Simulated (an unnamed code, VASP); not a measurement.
## Li4MoAs2: VASP beside the unnamed code

```
CELL_PARAMETERS angstrom
-2.26722 2.26722 6.56653
2.26722 -2.26722 6.56653
2.26722 2.26722 -6.56653
ATOMIC_POSITIONS crystal
Li 0.50000 0.00000 0.50000
Li 0.00000 0.50000 0.50000
Li 0.20095 0.20095 0.00000
Li 0.79905 0.79905 0.00000
Mo 0.00000 0.00000 0.00000
As 0.40112 0.40112 0.00000
As 0.59888 0.59888 0.00000
```

Alike in both runs: functional PBE; k mesh 6 × 6 × 6; occupations gaussian, width 0.1 eV; no spin polarisation.

The unnamed code relaxed the structure, and its values are those at the end. VASP's run is a single point on that final structure, the one shown.

```csv
,VASP,unnamed code
version,VASP 6.6.1,unnamed code
potentials or method,"VASP PAW PBE potentials, release 64 (Li_sv, Mo_sv, As)","scalar-relativistic, plane waves, PAW"
plane-wave cutoff (eV),520,420
valence electrons in the cell,36,56
```

```csv
,VASP,unnamed code,unnamed code less VASP
gap on the k mesh at the Fermi level (eV),none,none,-
rms of the force components (eV/Å),0.007,0.002,-0.0049
```

A gap of «none» marks a metal or a gap that the smearing closes. With one functional, cell and mesh, what is left measures potentials, basis and numerics. VASP's potentials hold 36 valence electrons a cell and the unnamed code's 56, so a difference there can come from the potentials and not from the codes.

Noted on VASP's run: the cutoff is under 1.25 times that of the potentials, so the pressure is a little rough.

How long it took:

- unnamed code: 58 s of wall time on 1 thread of a virtual AMD Turin (Zen 5), started by `dft run input.yaml --threads 1 --pin off --max-ram 2560MiB --backend cpu --events-out ev --progress --plain --runs-dir out`.

Each run was timed once on a host shared with other jobs, which can slow it. The unnamed code's time covers its whole relaxation, of 12 steps. The unnamed code was a development build. These times show the scale of the cost.
